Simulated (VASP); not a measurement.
Input of a VASP 6.6.1 run:

File INCAR:

```
ALGO = Normal ; EDIFF = 1E-6
ENCUT = 700 ; GGA = PS
GGA_COMPAT = F ; ISIF = 2
ISMEAR = -1 ; ISYM = -1
KPAR = 1 ; LASPH = T
LCHARG = F ; LREAL = Auto
LWAVE = F ; NBANDS = 579
NELM = 120 ; PREC = Accurate
SIGMA = 0.05
```

KPOINTS

```
explicit points
1
Reciprocal
  0.25000000   0.25000000   0.25000000 1
```

The input POSCAR:

```
AlGa15O24
1.0
   12.2531529012      0.0000000000     -0.0003770792
    0.0000000000      9.1192051110      0.0000000000
   -2.7547048475      0.0000000000     11.2668270858
Ga Al O
45 3 72
Direct
    0.4089220000      0.1667910000      0.1018630000
    0.4092180000      0.5001250000      0.1023580000
    0.4103930000      0.4986520000      0.6026940000
    0.4091260000      0.8338950000      0.1021600000
    0.4105260000      0.8349960000      0.6030970000
    0.1590490000      0.1672470000      0.1577180000
[... 112 lines left out ...]
    0.9956880000      0.8337790000      0.1282010000
    0.9955520000      0.8345680000      0.6268690000
```

Potentials or basis: VASP PAW PBE potentials, release 64 (Ga_d, Al, O).

Command:

```console
$ cat potpaw_PBE.64/Ga_d/POTCAR potpaw_PBE.64/Al/POTCAR potpaw_PBE.64/O/POTCAR > POTCAR
$ mpirun -np 4 vasp_std > vasp.out
```

(1) Predict the pressure.

(2) Estimate the largest force.

(3) Predict the band gap on the k mesh.

## Answers

(1) 0.0 GPa.

(2) 0.043 eV/Å.

(3) 3.27 eV.

Caveat: the PAW data sets were made with another functional, which shifts forces and pressure a little; a shifted mesh leaves out Γ, where band edges can lie.

The PBEsol single point behind this (120 atoms in its input) took 16 min (wall time) on 4 MPI ranks of Intel Xeon 6975P-C (Granite Rapids). The host was shared with other jobs, which can slow a run.
